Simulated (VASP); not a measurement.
Wanted: the native input for a VASP 6.6.1 run.

```yaml
Task: single point
Functional: PBEsol
Potentials_or_basis: VASP PAW PBE potentials, release 64 (P, Sb, Mg)
Cutoff: 600 eV
k_mesh: 4 × 4 × 4
Occupations: gaussian, width 0.05 eV
Spin: no spin polarisation
Dipole_correction: no
Further_INCAR_settings: ALGO = Normal; EDIFF = 1e-06; NBANDS = 16
```

The structure of Mg3SbP lies in POSCAR:

```
Mg3SbP
1.0
    5.3300212256      0.0000000000      0.0000000000
    0.0000000000      5.3300212256      0.0000000000
    0.0000000000      0.0000000000      5.3300212256
P Sb Mg
1 1 3
Direct
    0.0000000000      0.0000000000      0.0000000000
    0.5000000000      0.5000000000      0.5000000000
    0.5000000000      0.5000000000      0.0000000000
    0.5000000000      0.0000000000      0.5000000000
    0.0000000000      0.5000000000      0.5000000000
```

One way to write it, as run:

INCAR

```
SYSTEM = Mg3SbP
PREC = Accurate ; ENCUT = 600
EDIFF = 1E-6 ; ISMEAR = 0
SIGMA = 0.05 ; LREAL = .False.
LASPH = .True. ; NELM = 120
ALGO = Normal ; ISIF = 2
LWAVE = .False. ; LCHARG = .False.
GGA = PS ; NBANDS = 16
GGA_COMPAT = .False.
```

KPOINTS

```
regular mesh
0
Gamma
  4 4 4
  0 0 0
```

Potentials or basis: VASP PAW PBE potentials, release 64 (P, Sb, Mg).

The run is started by

```sh
$ cat potpaw_PBE.64/P/POTCAR potpaw_PBE.64/Sb/POTCAR potpaw_PBE.64/Mg/POTCAR > POTCAR
$ mpirun -np 1 vasp_std > vasp.out
```

It gave:

The pressure is -3.0 GPa. The band gap on the k mesh is 0.15 eV (least direct gap 0.21 eV).

Caveat: semilocal functionals underestimate gaps, and a narrow one can read as zero; the PAW data sets were made with another functional, which shifts forces and pressure a little; spin-orbit coupling is left out, which moves the levels of the heavy elements.

Wall time 33 s on 1 thread of Intel Xeon 8481C, on a shared host, peak memory 0.33 GiB.
